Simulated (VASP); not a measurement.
GaSi11N15 (a cell with a defect) (vacancy hop of N beside Ga), 27 atoms in the cell. The cell holds a defect, 27 atoms: a = 7.663 Å, b = 7.663 Å, c = 5.852 Å, α = 90.00°, β = 90.00°, γ = 120.00°. 

```yaml
Program: VASP 6.6.1
Task: single point
Functional: PBE
Potentials_or_basis: VASP PAW PBE potentials, release 64 (Si, N, Ga_d)
Cutoff: 520 eV
k_mesh: 1 × 1 × 1
Occupations: fermi-dirac, width 0.01 eV
Spin: no spin polarisation
Dipole_correction: no
Further_INCAR_settings: ALGO = Normal; EDIFF = 1e-06; NBANDS = 85
```

Potentials or basis: VASP PAW PBE potentials, release 64 (Si, N, Ga_d).

Run with:

```sh
$ cat potpaw_PBE.64/Si/POTCAR potpaw_PBE.64/N/POTCAR potpaw_PBE.64/Ga_d/POTCAR > POTCAR
$ mpirun -np 1 vasp_gam > vasp.out
```

Hardware: 1 thread of Intel(R) Xeon(R) Platinum 8375C CPU @ 2.90GHz (Ice Lake), on a shared host.

Estimate the wall time of this run.

It took 48 s on 1 thread of Intel(R) Xeon(R) Platinum 8375C CPU @ 2.90GHz (Ice Lake) (shared host), peak memory 0.42 GiB. Counts: scf iterations 17, k points 1.
